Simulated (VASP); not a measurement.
# RuBrF in VASP: a series of runs

RuBrF is run at these levels: PBE, r2SCAN; tasks: single point.

Everything below comes from runs of VASP 6.6.1. Logs are shortened: lines on timing, memory, paths and dates and some standing lists are left out, and cuts for length are marked.

### 1 The cell of the first run

The cell holds a slab with vacuum, 3 atoms: a = 3.443 Å, b = 3.443 Å, c = 29.719 Å, α = 90.00°, β = 90.00°, γ = 120.00°.

### 2 Single point, PBE

Contents of INCAR:

```
SYSTEM = RuBrF
ALGO     = Normal         ! electronic algorithm
DIPOL    = 0.5 0.5 0.303
EDIFF    = 1E-6           ! SCF threshold, eV
ENCUT    = 520            ! plane-wave cutoff, eV
GGA      = PE             ! functional
IDIPOL   = 3            
ISIF     = 2              ! what is computed and relaxed
ISMEAR   = 0              ! smearing method
LASPH    = .TRUE.         ! aspherical terms in the spheres
LCHARG   = .TRUE.         ! write CHGCAR
LDIPOL   = .TRUE.       
LELF     = .TRUE.         ! ELF
LREAL    = .FALSE.        ! projectors in reciprocal space
LVACPOTAV= .TRUE.       
LVHAR    = .TRUE.       
LWAVE    = .FALSE.        ! write WAVECAR
NBANDS   = 21             ! bands
NELM     = 80             ! most SCF steps
PREC     = Accurate       ! precision mode
SIGMA    = 0.01           ! smearing width, eV
```

Contents of KPOINTS:

```
k-points
0
G
  12 12 1
  0 0 0
```

Contents of POSCAR:

```
RuBrF
1.0
    3.4431593361      0.0000000000      0.0000000000
   -1.7215796680      2.9818634544      0.0000000000
    0.0000000000      0.0000000000     29.7193855216
Ru F Br
1 1 1
Direct
    0.3333333333      0.6666666667      0.3017798027
    0.6666666667      0.3333333333      0.3480757175
    0.6666666667      0.3333333333      0.2586424021
```

Potentials or basis: VASP PAW PBE potentials, release 64 (Ru_pv, F, Br).

The run is started by

```
$ cat potpaw_PBE.64/Ru_pv/POTCAR potpaw_PBE.64/F/POTCAR potpaw_PBE.64/Br/POTCAR > POTCAR
$ mpirun -np 1 vasp_std > vasp.out
```

OUTCAR:

```text
SYSTEM = RuBrF
   EDIFF = 1E-6
   ENCUT = 520
   GGA = PE
   ISIF = 2
   ISMEAR = 0
   LASPH = .TRUE.
   LREAL = .FALSE.
   NELM = 80
   PREC = Accurate

 ion  position               nearest neighbor table
   1  0.333  0.667  0.302-   3 2.37   3 2.37   3 2.37   2 2.42   2 2.42   2 2.42
   2  0.667  0.333  0.348-   1 2.42   1 2.42   1 2.42
   3  0.667  0.333  0.259-   1 2.37   1 2.37   1 2.37

  LATTYP: Found a hexagonal cell.
 ALAT       =     3.4431593361
 C/A-ratio  =     8.6314290512

  Lattice vectors:

 A1 = (   3.4431593361,   0.0000000000,   0.0000000000)
 A2 = (  -1.7215796680,   2.9818634544,   0.0000000000)
 A3 = (   0.0000000000,   0.0000000000,  29.7193855216)

Analysis of symmetry for initial positions (statically):
=====================================================================
 Subroutine PRICEL returns:
 Original cell was already a primitive cell.

 Routine SETGRP: Setting up the symmetry group for a
 hexagonal supercell.

 Subroutine GETGRP returns: Found  6 space group operations
 (whereof  6 operations were pure point group operations)
 out of a pool of 24 trial point group operations.

The static configuration has the point symmetry C_3v.

Analysis of symmetry for dynamics (positions and initial velocities):
=====================================================================
 Subroutine PRICEL returns:
 Original cell was already a primitive cell.

 Routine SETGRP: Setting up the symmetry group for a
 hexagonal supercell.

 Subroutine GETGRP returns: Found  6 space group operations
 (whereof  6 operations were pure point group operations)
 out of a pool of 24 trial point group operations.

The dynamic configuration has the point symmetry C_3v.

 Subroutine INISYM returns: Found  6 space group operations
 (whereof  6 operations are pure point group operations),
 and found     1 'primitive' translations

----------------------------------------------------------------------------------------

                                     Primitive cell

  volume of cell :     305.1299

  direct lattice vectors                    reciprocal lattice vectors
     3.443159336  0.000000000  0.000000000     0.290430939  0.167680381  0.000000000
    -1.721579668  2.981863454  0.000000000     0.000000000  0.335360762  0.000000000
     0.000000000  0.000000000 29.719385522     0.000000000  0.000000000  0.033648071

[... 78 lines left out ...]
   NELM   =     80;   NELMIN=  2; NELMDL= -5     # of ELM steps
   EDIFF  = 0.1E-05   stopping-criterion for ELM
   LREAL  =      F    real-space projection
   EDIFFG = 0.1E-04   stopping-criterion for IOM
   NSW    =      0    number of steps for IOM
   IBRION =     -1    ionic relax: 0-MD 1-quasi-New 2-CG
   NFREE  =      0    steps in history (QN), initial steepest desc. (CG)
   ISIF   =      2    stress and relaxation
   ISYM   =      2    0-nonsym 1-usesym 2-fastsym
   POTIM  = 0.5000    time-step for ionic-motion
   TEBEG  =    0.0;   TEEND  =   0.0 temperature during run
   PSTRESS=    0.0 pullay stress
   NELECT =      28.0000    total number of electrons
   NUPDOWN=      -1.0000    fix difference up-down
   EMIN   =  10.00;   EMAX   =-10.00  energy-range for DOS
   EFERMI =   0.00;   METHOD = LEGACY
   ISMEAR =     0;   SIGMA  =   0.01  broadening in eV -4-tet -1-fermi 0-gaus
   EFERMI_NEDOS =   21; number of points for ismear=-14 and -15
   IALGO  =     38    algorithm
   IMIX   =      4    mixing-type and parameters
     AMIX     =   0.40;   BMIX     =  1.00
     AMIX_MAG =   1.60;   BMIX_MAG =  1.00
  volume/ion in A,a.u.               =     101.71       686.37
  Fermi-wavevector in a.u.,A,eV,Ry     =   0.738413  1.395398  7.418626  0.545254
  Thomas-Fermi vector in A             =   1.832329
   LORBIT       =      0    0 simple, 1 ext, 2 COOP (PROOUT), +10 PAW based schemes
   GGA     = PE    functional components
   LHFCALC =     F    Hartree Fock is set to
   AEXX    =    0.0000 exact exchange contribution
   IVDW    =     0    specifies the selected vdW correction
   LEPSILON=     F    determine dielectric tensor
   LRPA    =     F    only Hartree local field effects (RPA)
 non-spin polarized calculation
 Gauss-broadening in eV      SIGMA  =   0.01
  energy-cutoff  :      520.00
  volume of cell :      305.13
 maximum number of plane-waves:      8281
 NGX is ok and might be reduce to    28
   NGX = 13   NGY = 13   NGZ =111

 number of electron      27.9999991 magnetization

 dipolmoment           0.000000      0.000000      0.240097 electrons x Angstroem

 Free energy of the ion-electron system (eV)
  ---------------------------------------------------
  ext. energy  EPLUGINS =         0.00000000
  ---------------------------------------------------
  free energy    TOTEN  =       -12.87674741 eV

  energy without entropy =      -12.87674741  energy(sigma->0) =      -12.87674741

 E-fermi :  -3.8142     XC(G=0):  -2.1251

 val. band max:       -3.9094421240   @ k =   0.4167   0.1667   0.0000
 cond. band min:      -3.3117983415   @ k =   0.5000   0.0000   0.0000
 fundamental gap:      0.5976437825
 Fermi energy:        -3.8141582415

 k-point     1 :       0.0000    0.0000    0.0000
  band No.  band energies     occupation
      1     -46.4549      2.00000
      2     -46.2545      2.00000
      3     -46.2545      2.00000
      4     -25.6281      2.00000
      5     -21.7246      2.00000
      6     -10.7096      2.00000
[... 445 lines left out ...]
     20       4.6124      0.00000
     21       4.8063      0.00000

------------------------ aborting loop because EDIFF is reached ----------------------------------------

  FORCE on cell =-STRESS in cart. coord.  units (eV):
  Direction    XX          YY          ZZ          XY          YZ          ZX
  --------------------------------------------------------------------------------------
  -------------------------------------------------------------------------------------
  Total        0.7208587      0.7208587      0.4159863      0.0000000      0.0000000     -0.0000000
  in kB        3.7850884      3.7850884      2.1842630      0.0000000      0.0000000     -0.0000000
  external PRESSURE =       3.2514799 kB  Pullay stress =       0.0000000 kB

 VOLUME and BASIS-vectors are now :
 -----------------------------------------------------------------------------
  energy-cutoff  :      520.00
  volume of cell :      305.13
      direct lattice vectors                 reciprocal lattice vectors
     3.443159336  0.000000000  0.000000000     0.290430939  0.167680381  0.000000000
    -1.721579668  2.981863454  0.000000000     0.000000000  0.335360762  0.000000000
     0.000000000  0.000000000 29.719385522     0.000000000  0.000000000  0.033648071

 POSITION                                       TOTAL-FORCE (eV/Angst)
 -----------------------------------------------------------------------------------
     -0.00000      1.98791      8.96871        -0.000000     -0.000000     -0.129372
      1.72158      0.99395     10.34460         0.000000      0.000000      0.233451
      1.72158      0.99395      7.68669        -0.000000      0.000000     -0.104079
 -----------------------------------------------------------------------------------
    total drift:                               -0.000001      0.000001     -0.000559

  FREE ENERGIE OF THE ION-ELECTRON SYSTEM (eV)
  ---------------------------------------------------
  free  energy   TOTEN  =       -12.8767474136 eV

  energy  without entropy=      -12.8767474136  energy(sigma->0) =      -12.87674741

 vacuum level on the upper side and lower side of the slab         3.902        -0.328
```

Wall time 2.7 min (1 thread of Intel Xeon 6975P-C (Granite Rapids), shared host); peak memory 0.5 GiB.

What came out:

| Quantity | Value |
| --- | --- |
| Free energy | -12.8767 eV |
| Largest force | 0.233 eV/Å |
| Band gap on the k mesh | 0.60 eV (least direct gap 0.72 eV) |

Forces on the atoms (eV/Å):
```
Ru   0.000  0.000 -0.129
F    0.000  0.000  0.233
Br   0.000  0.000 -0.104
```

### 3 Single point, r2SCAN

POSCAR is that of step 2.

Contents of INCAR.step1:

```
SYSTEM = RuBrF
PREC = Accurate
ENCUT = 520
ISMEAR = 0
SIGMA = 0.01
LREAL = .False.
LASPH = .True.
NELM = 60
LDIPOL = .True.
IDIPOL = 3
DIPOL = 0.5 0.5 0.303
NBANDS = 21
GGA = PE
ALGO = Normal
EDIFF = 1E-4
LWAVE = .True.
LCHARG = .False.
```

Contents of INCAR.step2:

```
SYSTEM = RuBrF
PREC = Accurate
ENCUT = 520
EDIFF = 1E-6
ISMEAR = 0
SIGMA = 0.01
LREAL = .False.
LASPH = .True.
NELM = 60
ALGO = Normal
ISIF = 2
LWAVE = .False.
LCHARG = .True.
LDIPOL = .True.
IDIPOL = 3
DIPOL = 0.5 0.5 0.303
METAGGA = R2SCAN
LMIXTAU = .True.
LELF = .True.
LVHAR = .True.
LVACPOTAV = .True.
NBANDS = 21
ISTART = 1
```

Contents of KPOINTS:

```
Automatic mesh
0
Gamma
  12 12 1
  0 0 0
```

Potentials or basis: VASP PAW PBE potentials, release 64 (Ru_pv, F, Br).

The run is started by

```
$ cat potpaw_PBE.64/Ru_pv/POTCAR potpaw_PBE.64/F/POTCAR potpaw_PBE.64/Br/POTCAR > POTCAR
$ cp INCAR.step1 INCAR
$ mpirun -np 1 vasp_std > vasp.out
$ cp INCAR.step2 INCAR
$ mpirun -np 1 vasp_std > vasp.out
```

Wall time 9.1 min (1 thread of Intel Xeon 6975P-C (Granite Rapids), shared host); peak memory 0.54 GiB.

The run converged. Its results:

```
Free energy            : -42.2744 eV
Largest force          : 0.038 eV/Å
Band gap on the k mesh : 0.89 eV (least direct gap 1.03 eV)
```

Forces on the atoms (eV/Å):
```
Ru   0.000  0.000  0.024
F    0.000  0.000  0.013
Br   0.000  0.000 -0.038
```

Levels at points of the mesh, in eV from the valence-band top:
| k point | band 11 | band 12 | band 13 | band 14 | band 15 | band 16 | band 17 | band 18 |
| --- | --- | --- | --- | --- | --- | --- | --- | --- |
| (0.00, 0.00, 0.00) | -2.73 | -0.78 | -0.52 | -0.52 | 1.36 | 1.36 | 3.09 | 3.94 |
| (0.50, 0.00, 0.00) | -2.95 | -1.64 | -0.22 | -0.16 | 0.89 | 1.60 | 5.42 | 6.42 |

Caveat: the PAW data sets were made with another functional, which shifts forces and pressure a little.
